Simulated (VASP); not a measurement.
# Na3LaH8N4 (a cell with a defect) in VASP: further runs

Runs on Na3LaH8N4 (a cell with a defect). Level: PBE. Tasks: single point.

Program: VASP 6.6.1. These are calculated values, not measurements. Logs are shortened: lines on timing, memory, paths and dates and some standing lists are left out, and cuts for length are marked.

## 1. The cell of the first run

The cell holds a defect, 16 atoms: a = 6.293 Å, b = 6.275 Å, c = 6.869 Å, α = 66.39°, β = 66.83°, γ = 95.50°.

## 2. Single point, PBE

INCAR reads:

```
  ALGO = Normal
  EDIFF = 1E-7
  ENCUT = 520
  GGA = PE
  ISIF = 2
  ISMEAR = -1
  LASPH = T
  LCHARG = F
  LREAL = Auto
  LWAVE = F
  NBANDS = 44
  NELM = 100
  PREC = Accurate
  SIGMA = 0.1
```

KPOINTS reads:

```
k-points
0
Gamma
  3 3 3
```

POSCAR reads:

```
Na3LaH8N4
1.0
   -4.6572770000     -0.0814950000      4.2309330000
    4.6454560000     -0.0482460000      4.2178100000
    0.0135140000      5.4804100000      4.1402280000
H N Na La
8 4 3 1
Direct
    0.3221590964      0.4384069279      0.8819044079
    0.2917309460      0.1933450440      0.1499874532
    0.5779123817      0.6567820466      0.1463626036
    0.7761879721      0.7040852054      0.8651434352
    0.4185102935      0.8187050133      0.6338795343
    0.4483358486      0.0489945993      0.3713911776
    0.1793893801      0.5666388107      0.3871815053
    0.9658424840      0.5381222913      0.6452981768
    0.2355964037      0.2389396980      0.0002855286
    0.7600790483      0.7633090031      1.0014267634
    0.5115459735      0.0138959105      0.5081734507
    0.9806178789      0.4831658094      0.5054450801
    0.8565746672      0.8620468327      0.2826598492
    0.1451607638      0.1435926988      0.7112122359
    0.6093047880      0.1075134609      0.7888946973
    0.8946068595      0.3885519289      0.2146708116
```

Potentials or basis: VASP PAW PBE potentials, release 64 (H, N, Na_pv, La).

On the command line:

```
$ cat potpaw_PBE.64/H/POTCAR potpaw_PBE.64/N/POTCAR potpaw_PBE.64/Na_pv/POTCAR potpaw_PBE.64/La/POTCAR > POTCAR
$ mpirun -np 1 vasp_std > vasp.out
```

OUTCAR:

```text
EDIFF = 1E-7
   ENCUT = 520
   GGA = PE
   ISIF = 2
   ISMEAR = -1
   LASPH = T
   LREAL = Auto
   NELM = 100
   PREC = Accurate

 ion  position               nearest neighbor table
   1  0.322  0.438  0.882-   9 1.11
   2  0.292  0.193  0.150-   9 1.15
   3  0.578  0.657  0.146-  10 1.08
   4  0.776  0.704  0.865-  10 1.11
   5  0.419  0.819  0.634-  11 1.10
   6  0.448  0.049  0.371-  11 1.11
   7  0.179  0.567  0.387-  12 1.11
   8  0.966  0.538  0.645-  12 1.12
   9  0.236  0.239  0.000-   1 1.11   2 1.15  16 2.58
  10  0.760  0.763  0.001-   3 1.08   4 1.11  16 2.64
  11  0.512  0.014  0.508-   5 1.10   6 1.11  16 2.59
  12  0.981  0.483  0.505-   7 1.11   8 1.12  16 2.52
  13  0.857  0.862  0.283-  16 3.12  16 3.20
  14  0.145  0.144  0.711-
  15  0.609  0.108  0.789-  16 3.18
  16  0.895  0.389  0.215-  12 2.52   9 2.58  11 2.59  10 2.64  13 3.12  15 3.18  13 3.20

  LATTYP: Found a triclinic cell.
 ALAT       =     7.2635599531
 B/A-ratio  =     1.2807496233
 C/A-ratio  =     0.9456134248
 COS(alpha) =     0.0039689680
 COS(beta)  =     0.6047135436
 COS(gamma) =     0.6457939664

  Lattice vectors:

 A1 = (  -4.6707910000,  -5.5619050000,   0.0907050000)
 A2 = (  -9.3027330000,  -0.0332490000,   0.0131230000)
 A3 = (  -0.0135140000,  -5.4804100000,  -4.1402280000)

Analysis of symmetry for initial positions (statically):
=====================================================================
 Subroutine PRICEL returns:
 Original cell was already a primitive cell.

 Routine SETGRP: Setting up the symmetry group for a
 triclinic supercell.

 Subroutine GETGRP returns: Found  1 space group operations
 (whereof  1 operations were pure point group operations)
 out of a pool of  2 trial point group operations.

The static configuration has the point symmetry C_1 .

Analysis of symmetry for dynamics (positions and initial velocities):
=====================================================================
 Subroutine PRICEL returns:
 Original cell was already a primitive cell.

 Routine SETGRP: Setting up the symmetry group for a
 triclinic supercell.

 Subroutine GETGRP returns: Found  1 space group operations
 (whereof  1 operations were pure point group operations)
 out of a pool of  2 trial point group operations.

The dynamic configuration has the point symmetry C_1 .

 Subroutine INISYM returns: Found  1 space group operations
 (whereof  1 operations are pure point group operations),
 and found     1 'primitive' translations

----------------------------------------------------------------------------------------

                                     Primitive cell

  volume of cell :     217.8656

  direct lattice vectors                    reciprocal lattice vectors
    -4.657277000 -0.081495000  4.230933000    -0.107015854 -0.088018687  0.116859435
     4.645456000 -0.048246000  4.217810000     0.107977814 -0.088767396  0.117148744
     0.013514000  5.480410000  4.140228000    -0.000640784  0.180377790  0.002769030

  length of vectors
     6.292667522  6.274751813  6.868519803     0.181261717  0.182380611  0.180400181

  position of ions in fractional coordinates (direct lattice)
     0.322159096  0.438406928  0.881904408
     0.291730946  0.193345044  0.149987453
     0.577912382  0.656782047  0.146362604
     0.776187972  0.704085205  0.865143435
     0.418510293  0.818705013  0.633879534
     0.448335849  0.048994599  0.371391178
[... 8 lines left out ...]
     0.609304788  0.107513461  0.788894697
     0.894606860  0.388551929  0.214670812

  ion indices of the primitive-cell ions
   primitive index   ion index
                 1           1
                 2           2
                 3           3
                 4           4
                 5           5
                 6           6
[... 8 lines left out ...]
                15          15
                16          16

----------------------------------------------------------------------------------------

 KPOINTS: k-points

Automatic generation of k-mesh.
 Grid dimensions read from file:
 generate k-points for:    3    3    3

 Generating k-lattice:

  Cartesian coordinates                     Fractional coordinates (reciprocal lattice)
    -0.035671951 -0.029339562  0.038953145     0.333333333  0.000000000  0.000000000
     0.035992605 -0.029589132  0.039049581    -0.000000000  0.333333333 -0.000000000
    -0.000213595  0.060125930  0.000923010    -0.000000000  0.000000000  0.333333333

  Length of vectors
     0.060420572  0.060793537  0.060133394

  Shift w.r.t. Gamma in fractional coordinates (k-lattice)
     0.000000000  0.000000000  0.000000000

 Subroutine IBZKPT returns following result:
 ===========================================

 Found     14 irreducible k-points:

 Following reciprocal coordinates:
            Coordinates               Weight
  0.000000  0.000000  0.000000      1.000000
  0.333333 -0.000000 -0.000000      2.000000
[... 55 lines left out ...]
   GGA     = PE    functional components
   LHFCALC =     F    Hartree Fock is set to
   AEXX    =    0.0000 exact exchange contribution
   IVDW    =     0    specifies the selected vdW correction
   LEPSILON=     F    determine dielectric tensor
   LRPA    =     F    only Hartree local field effects (RPA)
 non-spin polarized calculation
  energy-cutoff  :      520.00
  volume of cell :      217.87
 maximum number of plane-waves:      5874
   NGX = 23   NGY = 23   NGZ = 25

 number of electron      60.0000001 magnetization

 Free energy of the ion-electron system (eV)
  ---------------------------------------------------
  ext. energy  EPLUGINS =         0.00000000
  ---------------------------------------------------
  free energy    TOTEN  =       -73.49103561 eV

  energy without entropy =      -73.38760965  energy(sigma->0) =      -73.43932263

 E-fermi :   3.2651     XC(G=0):  -7.8308

 val. band max:        3.2227237889   @ k =  -0.3333   0.0000   0.3333
 cond. band min:       3.4260389692   @ k =  -0.3333   0.0000   0.3333
 fundamental gap:      0.2033151803
 Fermi energy:         3.2651298868

 k-point     1 :       0.0000    0.0000    0.0000
  band No.  band energies     occupation
      1     -30.9166      2.00000
      2     -22.5104      2.00000
      3     -22.4163      2.00000
      4     -22.4125      2.00000
      5     -22.1498      2.00000
      6     -22.1162      2.00000
[... 34 lines left out ...]
     41       4.4918      0.00001
     42       4.5811      0.00000

 k-point     2 :       0.3333   -0.0000   -0.0000
  band No.  band energies     occupation
      1     -30.9166      2.00000
      2     -22.5104      2.00000
      3     -22.4163      2.00000
      4     -22.4126      2.00000
      5     -22.1498      2.00000
      6     -22.1128      2.00000
[... 34 lines left out ...]
     41       4.5038      0.00001
     42       4.9641      0.00000

 k-point     3 :      -0.0000    0.3333   -0.0000
  band No.  band energies     occupation
      1     -30.9170      2.00000
      2     -22.5057      2.00000
      3     -22.4163      2.00000
      4     -22.4124      2.00000
      5     -22.1498      2.00000
      6     -22.1163      2.00000
[... 34 lines left out ...]
     41       4.5242      0.00001
     42       4.8231      0.00000

 k-point     4 :       0.3333    0.3333   -0.0000
  band No.  band energies     occupation
      1     -30.9170      2.00000
      2     -22.5057      2.00000
      3     -22.4162      2.00000
      4     -22.4124      2.00000
      5     -22.1498      2.00000
      6     -22.1128      2.00000
[... 394 lines left out ...]
     41       4.4826      0.00001
     42       4.7583      0.00000

 k-point    13 :       0.3333   -0.3333    0.3333
  band No.  band energies     occupation
      1     -30.9170      2.00000
      2     -22.5057      2.00000
      3     -22.4163      2.00000
      4     -22.4124      2.00000
      5     -22.1498      2.00000
      6     -22.1128      2.00000
[... 34 lines left out ...]
     41       4.5212      0.00001
     42       4.9641      0.00000

 k-point    14 :      -0.3333   -0.3333    0.3333
  band No.  band energies     occupation
      1     -30.9170      2.00000
      2     -22.5057      2.00000
      3     -22.4162      2.00000
      4     -22.4124      2.00000
      5     -22.1498      2.00000
      6     -22.1128      2.00000
[... 34 lines left out ...]
     41       4.4459      0.00001
     42       4.8940      0.00000
 [bands above 42 left out]

------------------------ aborting loop because EDIFF is reached ----------------------------------------

  FORCE on cell =-STRESS in cart. coord.  units (eV):
  Direction    XX          YY          ZZ          XY          YZ          ZX
  --------------------------------------------------------------------------------------
  -------------------------------------------------------------------------------------
  Total       -2.8085539     -7.8383759     -6.8875732      0.8650564     -0.9329037      1.8938304
  in kB      -20.6540209    -57.6431792    -50.6510052      6.3615990     -6.8605453     13.9271713
  external PRESSURE =     -42.9827351 kB  Pullay stress =       0.0000000 kB

 VOLUME and BASIS-vectors are now :
 -----------------------------------------------------------------------------
  energy-cutoff  :      520.00
  volume of cell :      217.87
      direct lattice vectors                 reciprocal lattice vectors
    -4.657277000 -0.081495000  4.230933000    -0.107015854 -0.088018687  0.116859435
     4.645456000 -0.048246000  4.217810000     0.107977814 -0.088767396  0.117148744
     0.013514000  5.480410000  4.140228000    -0.000640784  0.180377790  0.002769030

 POSITION                                       TOTAL-FORCE (eV/Angst)
 -----------------------------------------------------------------------------------
      0.54813      4.78579      6.86344        -1.033727      0.974729     -0.938893
     -0.45847      0.78889      2.67077         0.947321     -1.917797     -1.247892
      0.36153      0.72334      5.82127        -0.121206     -1.076300      0.521620
     -0.33243      4.64412      9.83559         0.636547      1.402140      1.272516
      1.86271      3.40031      7.84824         0.790128     -1.119713      1.069900
     -1.85540      1.99648      3.64117        -0.728344      1.371353      1.067367
[... 8 lines left out ...]
     -2.32759      4.26862      6.29760         0.094027      0.727836      0.011577
     -2.35853      1.08483      6.31265         0.165628     -0.272633      0.048492
 -----------------------------------------------------------------------------------
    total drift:                                0.000771      0.000030     -0.000584

  FREE ENERGIE OF THE ION-ELECTRON SYSTEM (eV)
  ---------------------------------------------------
  free  energy   TOTEN  =       -73.4910356106 eV

  energy  without entropy=      -73.3876096510  energy(sigma->0) =      -73.43932263
```

Run time: 4.8 min. Hardware: 1 thread of Intel Xeon Platinum 8259CL at 2.50GHz (Skylake/Cascade Lake), shared host; peak memory 0.4 GiB.

Results:

| Property | Result |
| --- | --- |
| Free energy | -73.4910 eV |
| Pressure | -4.3 GPa |
| Largest force | 2.476 eV/Å |
| Band gap on the k mesh | 0.20 eV |

Forces on the atoms (eV/Å):
```
H   -1.034  0.975 -0.939
H    0.947 -1.918 -1.248
H   -0.121 -1.076  0.522
H    0.637  1.402  1.273
H    0.790 -1.120  1.070
H   -0.728  1.371  1.067
H    0.826  0.970 -1.245
H   -0.449 -1.310 -1.546
N    0.406  1.207  1.881
N   -0.899  0.018 -1.508
N   -0.178 -0.917 -1.221
N   -0.240 -0.318  1.916
Na  -0.133  0.220 -0.049
Na  -0.083  0.039 -0.032
Na   0.094  0.728  0.012
La   0.166 -0.273  0.048
```

Stress tensor (GPa, compression positive):
```
-2.07  0.64  1.39
 0.64 -5.76 -0.69
 1.39 -0.69 -5.07
```

Caveat: spin-orbit coupling is left out, which moves the levels of the heavy elements.

## 3. Single point, PBE

INCAR reads:

```
SYSTEM = Na3LaH8N4
  PREC = Accurate
  ENCUT = 520
  EDIFF = 1E-6
  ISMEAR = -1
  SIGMA = 0.1
  LREAL = Auto
  LASPH = .TRUE.
  NELM = 100
  ALGO = Normal
  ISIF = 2
  LWAVE = .FALSE.
  LCHARG = .FALSE.
  GGA = PE
  NBANDS = 44
```

KPOINTS reads:

```
regular mesh
0
G
  3 3 3
  0 0 0
```

POSCAR reads:

```
Na3LaH8N4
1.0
   -4.6572770000     -0.0814950000      4.2309330000
    4.6454560000     -0.0482460000      4.2178100000
    0.0135140000      5.4804100000      4.1402280000
H N Na La
8 4 3 1
Direct
    0.3057452557      0.4234070377      0.8971128813
    0.2752458179      0.1878356542      0.1332507015
    0.5908940956      0.6715913188      0.1472221073
    0.7621462080      0.7195203043      0.8796130366
    0.4361447314      0.8421014837      0.6278996723
    0.4561802694      0.0589480349      0.3876997192
    0.1556254900      0.5275924483      0.4085770817
    0.9533124622      0.5108342377      0.6468276840
    0.2378143429      0.2382114303      0.0008547588
    0.7565299353      0.7594098597      1.0040978495
    0.5117644199      0.0165323043      0.5098098243
    0.9781236354      0.4846323912      0.5073450271
    0.8590551552      0.8683029488      0.2773918090
    0.1469192245      0.1428590147      0.7110594934
    0.6123272249      0.1084113797      0.7881609264
    0.8940937371      0.3877109633      0.2146645365
```

Potentials or basis: VASP PAW PBE potentials, release 64 (H, N, Na_pv, La).

On the command line:

```
$ cat potpaw_PBE.64/H/POTCAR potpaw_PBE.64/N/POTCAR potpaw_PBE.64/Na_pv/POTCAR potpaw_PBE.64/La/POTCAR > POTCAR
$ mpirun -np 1 vasp_std > vasp.out
```

It took 4.4 min on 1 thread of Intel Xeon Platinum 8259CL at 2.50GHz (Skylake/Cascade Lake), shared host; peak memory 0.4 GiB.

It converged, with:

```
Free energy   : -73.5549 eV
Pressure      : 4.3 GPa
Largest force : 3.828 eV/Å
```

Forces in eV/Å, atoms in the order of the input:
```
H   -0.119 -0.491  0.689
H   -1.487  2.140  1.987
H    0.818  0.826 -0.951
H   -0.572 -1.797 -2.047
H   -0.851  1.267 -1.398
H    0.979 -1.273 -1.657
H   -1.127 -1.160  1.286
H    0.625  1.260  1.097
N    1.725 -1.568 -2.907
N   -0.638  1.266  3.259
N   -0.320 -0.630  3.762
N    0.807 -0.825 -3.132
Na  -0.251  0.210 -0.125
Na  -0.138  0.174 -0.034
Na   0.154  0.714  0.004
La   0.394 -0.111  0.168
```

Stress tensor (GPa, compression positive):
```
 2.60 -0.10  0.76
-0.10  5.49  1.40
 0.76  1.40  4.67
```

Levels at points of the mesh, in eV from the Fermi level:
| k point | band 27 | band 28 | band 29 | band 30 | band 31 | band 32 | band 33 | band 34 |
| --- | --- | --- | --- | --- | --- | --- | --- | --- |
| (0.00, 0.00, 0.00) | -4.22 | -3.91 | -3.73 | -1.74 | 0.33 | 0.47 | 0.49 | 0.70 |

Caveat: the k points lie up to 0.38 Å⁻¹ apart; spin-orbit coupling is left out, which moves the levels of the heavy elements.

## 4. Single point, PBE

INCAR reads:

```
ALGO = Normal
EDIFF = 1E-6
ENCUT = 520
GGA = PE
ISIF = 2
ISMEAR = -1
LASPH = T
LCHARG = F
LREAL = Auto
LWAVE = F
NBANDS = 44
NELM = 100
PREC = Accurate
SIGMA = 0.1
```

KPOINTS reads:

```
k-points
0
Gamma
  3 3 3
```

POSCAR reads:

```
Na3LaH8N4
1.0
   -4.6572770000     -0.0814950000      4.2309330000
    4.6454560000     -0.0482460000      4.2178100000
    0.0135140000      5.4804100000      4.1402280000
H N Na La
8 4 3 1
Direct
    0.3181108536      0.4296210985      0.8968071629
    0.2870741667      0.1774318688      0.1487327567
    0.5717588232      0.6788090447      0.1555178000
    0.7410069401      0.7174202107      0.8701018749
    0.4328965344      0.8310846320      0.6395576996
    0.4383020612      0.0623915734      0.3866952601
    0.1665407223      0.5059245240      0.4121770216
    0.9357536554      0.4943041488      0.6715852358
    0.2349689101      0.2359460394      0.0005443469
    0.7566356117      0.7566637928      1.0089000678
    0.5180703242      0.0241629213      0.5094877765
    0.9725844639      0.4842039938      0.5065788284
    0.8614588554      0.8739261182      0.2725458549
    0.1486350962      0.1417831834      0.7112087396
    0.6145152618      0.1088156094      0.7887871234
    0.8935670514      0.3869960297      0.2146106327
```

On the command line:

```
$ cat potpaw_PBE.64/H/POTCAR potpaw_PBE.64/N/POTCAR potpaw_PBE.64/Na_pv/POTCAR potpaw_PBE.64/La/POTCAR > POTCAR
$ mpirun -np 1 vasp_std > vasp.out
```

Run time: 4.5 min. Hardware: 1 thread of Intel Xeon Platinum 8259CL at 2.50GHz (Skylake/Cascade Lake), shared host; peak memory 0.4 GiB.

The run converged. Its results:

- Free energy: -73.6586 eV
- Pressure: -3.2 GPa
- Largest force: 2.162 eV/Å
- Band gap on the k mesh: 0.16 eV

Forces on the atoms (eV/Å):
```
H   -0.768  0.384 -0.404
H    0.912 -1.626 -0.841
H   -0.459 -1.159  0.419
H    0.085  1.599  1.453
H    0.808 -1.115  0.751
H   -0.930  1.131  0.856
H    1.382  0.795 -0.354
H   -0.328 -1.562 -0.577
N    0.150  1.399  0.987
N   -0.168 -0.114 -1.568
N   -0.138 -0.665 -0.975
N   -0.731 -0.048  0.261
Na  -0.316  0.288 -0.152
Na  -0.156  0.197 -0.048
Na   0.198  0.769 -0.004
La   0.459 -0.274  0.197
```

Stress tensor (GPa, compression positive):
```
-2.19  0.46  2.12
 0.46 -4.84 -1.17
 2.12 -1.17 -2.47
```

Levels at points of the mesh, in eV from the valence-band top:
| k point | band 26 | band 27 | band 28 | band 29 | band 30 | band 31 | band 32 | band 33 | band 34 | band 35 |
| --- | --- | --- | --- | --- | --- | --- | --- | --- | --- | --- |
| (0.00, 0.00, 0.00) | -4.28 | -4.07 | -3.77 | -3.56 | -1.81 | 0.35 | 0.45 | 0.62 | 0.78 | 0.94 |

Caveat: spin-orbit coupling is left out, which moves the levels of the heavy elements.
